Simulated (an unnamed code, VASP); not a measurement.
**One calculation of CdInO4, two programs**

```
Cd In O
1.0
     4.05990    0.00000    0.00000
     0.00000    4.05990    0.00000
     0.00000    0.00000    6.03312
Cd In O
1 1 4
Direct
  0.50000 0.50000 0.50000
  0.00000 0.00000 0.00000
  0.00000 0.00000 0.61588
  0.50000 0.00000 0.00000
  0.00000 0.50000 0.00000
  0.00000 0.00000 0.38412
```

Alike in both runs: functional PBE; k mesh 4 × 4 × 4; occupations gaussian, width 0.1 eV; no spin polarisation.

The unnamed code relaxed the structure, and its values are those at the end. VASP's run is a single point on that final structure, the one shown.

```csv
,VASP,unnamed code
version,VASP 6.6.1,unnamed code
potentials or method,"VASP PAW PBE potentials, release 64 (Cd, In_d, O)","scalar-relativistic, plane waves, PAW"
plane-wave cutoff (eV),520,420
valence electrons in the cell,49,57
```

VASP gave:

* gap on the k mesh at the Fermi level (eV): none
* pressure (GPa): 0.3
* rms of the force components (eV/Å): 0.103

Q: Which values does the unnamed code return?

A: gap on the k mesh at the Fermi level (eV): none; pressure (GPa): -0.1; rms of the force components (eV/Å): 0.005.

A gap of «none» marks a metal or a gap that the smearing closes. VASP's potentials hold 49 valence electrons a cell and the unnamed code's 57, so a difference there can come from the potentials and not from the codes.

The k mesh is coarse, so the values compare programs but aren't converged.

Run times:

- unnamed code: 40 s of wall time on 1 thread of an Arm Neoverse V2, started by `dft run input.yaml --threads 1 --pin off --max-ram 2048MiB --backend cpu --events-out ev --progress --plain --runs-dir out`.

Each time is that of a single run on a shared host, so it is rough. The unnamed code's time covers its whole relaxation, of 10 steps. The unnamed code was a development build. These times show the scale of the cost.
